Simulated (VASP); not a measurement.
# YAl3N4 (Cm) in VASP: further runs

Runs on YAl3N4. Level: PBE. Tasks: single point.

Everything below comes from runs of VASP 6.6.1. Logs are shortened: lines on timing, memory, paths and dates and some standing lists are left out, and cuts for length are marked.

## 1. The cell of the first run

It takes space group Cm (No. 8, monoclinic). The conventional cell has a = 11.830 Å, b = 3.284 Å, c = 5.688 Å, α = 90.00°, β = 118.74°, γ = 90.00°. Within 2.6 Å of Y (site symmetry m) lie 4 N at 1.98 to 1.99 Å. Al (site symmetry m) has 4 N at 1.98 to 1.99 Å within 2.6 Å. Al (site symmetry m) has 4 N at 1.98 to 1.99 Å within 2.6 Å. Within 2.6 Å of Al (site symmetry m) lie 4 N at 1.98 to 1.99 Å. N (site symmetry m) has 1 Y at 1.98 Å and 3 Al at 1.99 Å within 2.6 Å. Within 2.6 Å of N (site symmetry m) lie 4 Al at 1.98 to 1.99 Å. N (site symmetry m) has 2 Al at 1.98 to 1.99 Å and 2 Y at 1.99 Å within 2.6 Å. N (site symmetry m) has 3 Al at 1.98 to 1.99 Å and 1 Y at 1.99 Å within 2.6 Å.

## 2. Single point, PBE

Contents of INCAR:

```
PREC = Accurate ; ENCUT = 600
EDIFF = 1E-6 ; ISMEAR = 0
SIGMA = 0.1 ; LREAL = False
LASPH = True ; NELM = 120
ALGO = Normal ; ISIF = 2
LWAVE = False ; LCHARG = True
GGA = PE ; LELF = True
LVHAR = True ; NBANDS = 30
GGA_COMPAT = False
```

Contents of KPOINTS:

```
regular mesh
0
Gamma
  6 6 6
```

Contents of POSCAR:

```
YAl3N4
1.0
   -3.2840000000      0.0000000000      0.0000000000
    0.0000000000      5.6880548521      0.0000000000
    1.6420000000     -2.8440274260     -5.1865000000
Y Al N
1 3 4
Direct
    0.0000000000      0.3333333300      0.0000000000
    0.5000000000      0.8333333300      0.0000000000
    0.7500000000      0.4166666700      0.5000000000
    0.2500000000      0.9166666700      0.5000000000
    0.8090000000      0.1423333300      0.6180000000
    0.3090000000      0.6423333300      0.6180000000
    0.5590000000      0.2256666700      0.1180000000
    0.0590000000      0.7256666700      0.1180000000
```

Potentials or basis: VASP PAW PBE potentials, release 64 (Y_sv, Al, N).

On the command line:

```bash
> cat potpaw_PBE.64/Y_sv/POTCAR potpaw_PBE.64/Al/POTCAR potpaw_PBE.64/N/POTCAR > POTCAR
> mpirun -np 1 vasp_std > vasp.out
```

OUTCAR:

```text
PREC = Accurate
   ENCUT = 600
   EDIFF = 1E-6
   ISMEAR = 0
   LREAL = False
   LASPH = True
   NELM = 120
   ISIF = 2
   GGA = PE

 ion  position               nearest neighbor table
   1  0.000  0.333  0.000-   5 1.98   7 1.99   7 1.99   8 1.99   3 3.21   3 3.21   4 3.21   4 3.21
                             3 3.21   4 3.21   2 3.28   2 3.28   2 3.28   2 3.28
   2  0.500  0.833  0.000-   6 1.98   8 1.99   8 1.99   7 1.99   4 3.21   4 3.21   3 3.21   3 3.21
                             4 3.21   3 3.21   1 3.28   1 3.28   1 3.28   1 3.28
   3  0.750  0.417  0.500-   7 1.98   6 1.99   6 1.99   5 1.99   1 3.21   1 3.21   2 3.21   2 3.21
                             1 3.21   2 3.21   4 3.28   4 3.28   4 3.28   4 3.28
   4  0.250  0.917  0.500-   8 1.98   5 1.99   5 1.99   6 1.99   2 3.21   2 3.21   1 3.21   1 3.21
                             2 3.21   1 3.21   3 3.28   3 3.28   3 3.28   3 3.28
   5  0.809  0.142  0.618-   1 1.98   4 1.99   4 1.99   3 1.99
   6  0.309  0.642  0.618-   2 1.98   3 1.99   3 1.99   4 1.99
   7  0.559  0.226  0.118-   3 1.98   1 1.99   1 1.99   2 1.99
   8  0.059  0.726  0.118-   4 1.98   2 1.99   2 1.99   1 1.99

  LATTYP: Found a body centered orthorhombic cell.
 ALAT       =     3.2840000000
 B/A-ratio  =     1.7320508076
 C/A-ratio  =     3.1586479903

  Lattice vectors:

 A1 = (  -1.6420000000,   2.8440274260,   5.1865000000)
 A2 = (   1.6420000000,  -2.8440274261,   5.1865000000)
 A3 = (   1.6420000000,   2.8440274261,  -5.1865000000)

Analysis of symmetry for initial positions (statically):
=====================================================================
 Subroutine PRICEL returns:
 Original cell was already a primitive cell.

 Routine SETGRP: Setting up the symmetry group for a
 body centered orthorhombic supercell.

 Subroutine GETGRP returns: Found  2 space group operations
 (whereof  2 operations were pure point group operations)
 out of a pool of  8 trial point group operations.

The static configuration has the point symmetry C_1h.

Analysis of symmetry for dynamics (positions and initial velocities):
=====================================================================
 Subroutine PRICEL returns:
 Original cell was already a primitive cell.

 Routine SETGRP: Setting up the symmetry group for a
 body centered orthorhombic supercell.

 Subroutine GETGRP returns: Found  2 space group operations
 (whereof  2 operations were pure point group operations)
 out of a pool of  8 trial point group operations.

The dynamic configuration has the point symmetry C_1h.

 Subroutine INISYM returns: Found  2 space group operations
 (whereof  2 operations are pure point group operations),
 and found     1 'primitive' translations

----------------------------------------------------------------------------------------

                                     Primitive cell

  volume of cell :      96.8816

  direct lattice vectors                    reciprocal lattice vectors
    -3.284000000  0.000000000  0.000000000    -0.304506699  0.000000000 -0.096404126
     0.000000000  5.688054852  0.000000000     0.000000000  0.175807025 -0.096404126
     1.642000000 -2.844027426 -5.186500000     0.000000000  0.000000000 -0.192808252

  length of vectors
     3.284000000  5.688054852  6.138765206     0.319402701  0.200504029  0.192808252

  position of ions in fractional coordinates (direct lattice)
     0.000000000  0.333333330  0.000000000
     0.500000000  0.833333330  0.000000000
     0.750000000  0.416666670  0.500000000
     0.250000000  0.916666670  0.500000000
     0.809000000  0.142333330  0.618000000
     0.309000000  0.642333330  0.618000000
     0.559000000  0.225666670  0.118000000
     0.059000000  0.725666670  0.118000000

  ion indices of the primitive-cell ions
   primitive index   ion index
                 1           1
                 2           2
                 3           3
                 4           4
                 5           5
                 6           6
                 7           7
                 8           8

----------------------------------------------------------------------------------------

 KPOINTS: regular mesh

Automatic generation of k-mesh.
 Grid dimensions read from file:
 generate k-points for:    6    6    6

 Generating k-lattice:

  Cartesian coordinates                     Fractional coordinates (reciprocal lattice)
    -0.050751117  0.000000000 -0.016067354     0.166666667  0.000000000  0.000000000
     0.000000000  0.029301171 -0.016067354     0.000000000  0.166666667 -0.000000000
     0.000000000  0.000000000 -0.032134709     0.000000000  0.000000000  0.166666667

  Length of vectors
     0.053233783  0.033417338  0.032134709

  Shift w.r.t. Gamma in fractional coordinates (k-lattice)
     0.000000000  0.000000000  0.000000000

 Subroutine IBZKPT returns following result:
 ===========================================

 Found     68 irreducible k-points:

 Following reciprocal coordinates:
            Coordinates               Weight
  0.000000  0.000000  0.000000      1.000000
  0.166667  0.000000  0.000000      4.000000
  0.333333  0.000000  0.000000      4.000000
  0.500000  0.000000  0.000000      2.000000
  0.000000  0.166667 -0.000000      2.000000
  0.000000  0.166667 -0.166667      2.000000
[... 16 lines left out ...]
  0.500000  0.333333 -0.333333      4.000000
 -0.333333  0.333333 -0.000000      4.000000
 [... further k-points ...]
   k-points           NKPTS =     68   k-points in BZ     NKDIM =     68   number of bands    NBANDS=     30
   number of dos      NEDOS =    301   number of ions     NIONS =      8
   total plane-waves  NPLWV =  67200
   dimension x,y,z NGX =    28 NGY =   48 NGZ =   50
   dimension x,y,z NGXF=    56 NGYF=   96 NGZF=  100
   ions per type =               1   3   4
   NGX,Y,Z   is equivalent  to a cutoff of  14.17, 14.03, 13.54 a.u.
   NGXF,Y,Z  is equivalent  to a cutoff of  28.35, 28.06, 27.08 a.u.
 SYSTEM =  unknown system
   PREC   = accura    normal or accurate (medium, high low for compatibility)
   ISTART =      0    job   : 0-new  1-cont  2-samecut
   ICHARG =      2    charge: 1-file 2-atom 10-const
   ISPIN  =      1    spin polarized calculation?
   LNONCOLLINEAR =      F non collinear calculations
   LSORBIT =      F    spin-orbit coupling
   LASPH  =      T    aspherical Exc in radial PAW
   ENCUT  =  600.0 eV  44.10 Ry    6.64 a.u.   6.56 11.36 12.26*2*pi/ulx,y,z
   NELM   =    120;   NELMIN=  2; NELMDL= -5     # of ELM steps
   EDIFF  = 0.1E-05   stopping-criterion for ELM
   LREAL  =      F    real-space projection
   EDIFFG = 0.1E-04   stopping-criterion for IOM
   NSW    =      0    number of steps for IOM
   IBRION =     -1    ionic relax: 0-MD 1-quasi-New 2-CG
   NFREE  =      0    steps in history (QN), initial steepest desc. (CG)
   ISIF   =      2    stress and relaxation
   ISYM   =      2    0-nonsym 1-usesym 2-fastsym
   POTIM  = 0.5000    time-step for ionic-motion
   TEBEG  =    0.0;   TEEND  =   0.0 temperature during run
   PSTRESS=    0.0 pullay stress
   NELECT =      40.0000    total number of electrons
   NUPDOWN=      -1.0000    fix difference up-down
   EMIN   =  10.00;   EMAX   =-10.00  energy-range for DOS
   EFERMI =   0.00;   METHOD = LEGACY
   ISMEAR =     0;   SIGMA  =   0.10  broadening in eV -4-tet -1-fermi 0-gaus
   EFERMI_NEDOS =   21; number of points for ismear=-14 and -15
   IALGO  =     38    algorithm
   IMIX   =      4    mixing-type and parameters
     AMIX     =   0.40;   BMIX     =  1.00
     AMIX_MAG =   1.60;   BMIX_MAG =  1.00
  volume/ion in A,a.u.               =      12.11        81.72
  Fermi-wavevector in a.u.,A,eV,Ry     =   1.219030  2.303633 20.218722  1.486034
  Thomas-Fermi vector in A             =   2.354296
   LORBIT       =      0    0 simple, 1 ext, 2 COOP (PROOUT), +10 PAW based schemes
   GGA     = PE    functional components
   LHFCALC =     F    Hartree Fock is set to
   AEXX    =    0.0000 exact exchange contribution
   IVDW    =     0    specifies the selected vdW correction
   LEPSILON=     F    determine dielectric tensor
   LRPA    =     F    only Hartree local field effects (RPA)
 non-spin polarized calculation
 Gauss-broadening in eV      SIGMA  =   0.10
  energy-cutoff  :      600.00
  volume of cell :       96.88
 maximum number of plane-waves:      3265
 NGX is ok and might be reduce to    28

 number of electron      40.0000000 magnetization

 Free energy of the ion-electron system (eV)
  ---------------------------------------------------
  ext. energy  EPLUGINS =         0.00000000
  ---------------------------------------------------
  free energy    TOTEN  =       -59.07260267 eV

  energy without entropy =      -59.07260267  energy(sigma->0) =      -59.07260267

 E-fermi :   5.7571     XC(G=0): -10.6807

 val. band max:        5.3099437928   @ k =   0.5000   0.5000  -0.0000
 cond. band min:       7.5894244711   @ k =   0.0000   0.0000   0.0000
 fundamental gap:      2.2794806783
 Fermi energy:         5.7570610284

 k-point     1 :       0.0000    0.0000    0.0000
  band No.  band energies     occupation
      1     -33.3674      2.00000
      2     -14.4991      2.00000
      3     -14.4382      2.00000
      4     -13.5315      2.00000
      5      -9.3925      2.00000
      6      -7.7849      2.00000
[... 22 lines left out ...]
     29      14.4373      0.00000
     30      14.7772      0.00000

 k-point     2 :       0.1667    0.0000    0.0000
  band No.  band energies     occupation
      1     -33.3424      2.00000
      2     -14.4904      2.00000
      3     -14.4062      2.00000
      4     -13.8830      2.00000
      5      -9.1183      2.00000
      6      -7.6829      2.00000
[... 718 lines left out ...]
 k-point    24 :      -0.3333    0.3333   -0.0000
  band No.  band energies     occupation
      1     -33.2918      2.00000
      2     -14.7924      2.00000
      3     -14.3437      2.00000
      4     -14.1500      2.00000
      5      -8.4414      2.00000
      6      -7.4773      2.00000
[... 22 lines left out ...]
     29      13.6408      0.00000
     30      13.8466      0.00000

 [... further k-points ...]

------------------------ aborting loop because EDIFF is reached ----------------------------------------

  FORCE on cell =-STRESS in cart. coord.  units (eV):
  Direction    XX          YY          ZZ          XY          YZ          ZX
  --------------------------------------------------------------------------------------
  -------------------------------------------------------------------------------------
  Total        6.2616887      6.7534550      7.3439801      0.0000000     -0.1601490      0.0000000
  in kB      103.5525378    111.6851134    121.4509077      0.0000000     -2.6484601      0.0000000
  external PRESSURE =     112.2295196 kB  Pullay stress =       0.0000000 kB

 VOLUME and BASIS-vectors are now :
 -----------------------------------------------------------------------------
  energy-cutoff  :      600.00
  volume of cell :       96.88
      direct lattice vectors                 reciprocal lattice vectors
    -3.284000000  0.000000000  0.000000000    -0.304506699  0.000000000 -0.096404126
     0.000000000  5.688054852  0.000000000     0.000000000  0.175807025 -0.096404126
     1.642000000 -2.844027426 -5.186500000     0.000000000  0.000000000 -0.192808252

 POSITION                                       TOTAL-FORCE (eV/Angst)
 -----------------------------------------------------------------------------------
      0.00000      1.89602      0.00000        -0.000000     -0.526695     -1.182872
     -1.64200      4.74005      0.00000         0.000000      0.449779     -0.785672
     -1.64200      0.94801     -2.59325         0.000000     -0.416131      0.489527
      0.00000      3.79204     -2.59325        -0.000000      0.441147      0.582923
     -1.64200     -0.94801     -3.20526         0.000000     -0.079543      5.812082
      0.00000      1.89602     -3.20526         0.000000      0.036506      0.073982
     -1.64200      0.94801     -0.61201         0.000000     -5.345433     -3.422361
      0.00000      3.79204     -0.61201        -0.000000      5.440371     -1.567610
 -----------------------------------------------------------------------------------
    total drift:                                0.000031     -0.000500      0.000091

  FREE ENERGIE OF THE ION-ELECTRON SYSTEM (eV)
  ---------------------------------------------------
  free  energy   TOTEN  =       -59.0726026696 eV

  energy  without entropy=      -59.0726026696  energy(sigma->0) =      -59.07260267
```

Wall time 7.3 min (1 thread of Oxide Virtual Turin-like, shared host); peak memory 0.38 GiB.

What came out:

* Free energy: -59.0726 eV
* Pressure: 11.2 GPa
* Largest force: 6.347 eV/Å
* Band gap on the k mesh: 2.28 eV (least direct gap 2.99 eV)

Forces in eV/Å, atoms in the order of the input:
```
Y    0.000 -0.527 -1.183
Al   0.000  0.450 -0.786
Al   0.000 -0.416  0.490
Al   0.000  0.441  0.583
N    0.000 -0.080  5.812
N    0.000  0.037  0.074
N    0.000 -5.345 -3.422
N    0.000  5.440 -1.568
```

Levels at points of the mesh, in eV from the valence-band top:
```tsv
k point	band 16	band 17	band 18	band 19	band 20	band 21	band 22	band 23	band 24	band 25
(0.00, 0.00, 0.00)	-1.44	-1.40	-1.16	-0.77	-0.71	2.28	3.87	4.36	5.03	7.12
(0.50, 0.00, 0.00)	-2.19	-1.33	-1.28	-0.62	-0.41	4.44	4.84	5.25	5.67	6.23
(0.00, 0.50, 0.00)	-1.86	-1.59	-0.94	-0.91	-0.53	3.92	4.69	5.21	6.22	6.49
(0.00, 0.50, 0.50)	-1.78	-1.68	-1.58	-0.43	-0.32	4.15	4.64	5.41	5.68	6.32
(0.50, 0.50, 0.00)	-2.21	-2.15	-1.54	-0.56	0.00	3.95	4.23	4.63	4.93	5.63
(0.00, 0.00, 0.50)	-1.74	-1.59	-1.27	-0.77	-0.68	3.96	4.20	4.33	5.37	6.77
```

Caveat: the cell stands under pressure; forces of over 1 eV/Å act on the atoms, so gaps and moduli don't describe the material at rest. A k mesh can miss the band edges.

[end of part 1 of 2]
